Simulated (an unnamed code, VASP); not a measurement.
CdS in VASP and in the unnamed code

```xyz
2
Lattice="0.0000 2.8782 2.8782 2.8782 0.0000 2.8782 2.8782 2.8782 0.0000" Properties=species:S:1:pos:R:3 pbc="T T T"
Cd    0.0000    0.0000    0.0000
S     1.4391    1.4391    1.4391
```

Alike in both runs: task single point; functional LDA; k mesh 8 × 8 × 8; occupations gaussian, width 0.02 eV; no spin polarisation.

```csv
,VASP,unnamed code
version,VASP 6.6.1,unnamed code
potentials or method,"VASP PAW LDA potentials, release 64 (Cd, S), cutoff 500 eV","scalar-relativistic, plane waves, PAW"
valence electrons in the cell,18,26
```

The unnamed code gave:

```
gap on the k mesh at the Fermi level (eV) : 0.95
least direct gap on the mesh (eV)         : 0.95
pressure (GPa)                            : 0.0
```

Question: What did VASP give for the same quantities?

Answer: gap on the k mesh at the Fermi level (eV): 0.98; least direct gap on the mesh (eV): 0.98; pressure (GPa): 0.6.

LDA's correlation is that of Perdew and Zunger in VASP and of Perdew and Wang (1992) in the unnamed code. VASP's potentials hold 18 valence electrons a cell and the unnamed code's 26, so a difference there can come from the potentials and not from the codes.

Time and hardware:

- unnamed code: 1.4 s of wall time on 4 threads of an Intel Xeon Platinum 8488C (Sapphire Rapids), started by `dft run input.yaml --threads 4 --pin off --max-ram 10240MiB --backend cpu --events-out ev --progress --plain --runs-dir out`.

Each time is that of a single run on a shared host, so it is rough. A run may also have computed things that aren't shown. The unnamed code was a development build. These times show the scale of the cost.
